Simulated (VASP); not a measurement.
A run of VASP 6.6.1 is set up as follows.

File INCAR:

```
  PREC = Accurate
  ENCUT = 520
  EDIFF = 1E-6
  ISMEAR = 0
  SIGMA = 0.1
  LREAL = False
  LASPH = True
  NELM = 80
  ALGO = Normal
  ISIF = 2
  LWAVE = False
  LCHARG = False
  GGA = PE
  NBANDS = 16
```

File KPOINTS:

```
Automatic mesh
0
Gamma
  2 2 2
```

POSCAR

```
InSb
1.0
    0.0000000000      3.0735130000      3.0735130000
    3.0735130000      0.0000000000      3.0735130000
    3.0735130000      3.0735130000      0.0000000000
In Sb
1 1
Direct
    0.0002578483     -0.0000584022      0.0000196843
    0.4997569556      0.5000549859      0.4999814544
```

Potentials or basis: VASP PAW PBE potentials, release 64 (In_d, Sb).

Command:

```console
$ cat potpaw_PBE.64/In_d/POTCAR potpaw_PBE.64/Sb/POTCAR > POTCAR
$ mpirun -np 1 vasp_std > vasp.out
```

Question: Estimate the band gap on the k mesh.

Answer: Zero (band 9 reaches 7.14 eV, above the bottom of band 10 at 4.64 eV).

Question: What does it give for the pressure?

Answer: 9.6 GPa.

Forces on the atoms (eV/Å):
```
In   0.000 -0.002 -0.001
Sb   0.000  0.002  0.001
```

Caveat: the k points lie up to 0.89 Å⁻¹ apart; spin-orbit coupling is left out, which moves the levels of the heavy elements.

Timing: the PBE single point behind this (2 atoms in its input) took 15 s of wall time on one MPI rank of AMD EPYC 9R45. The host was shared with other jobs, which can slow a run.
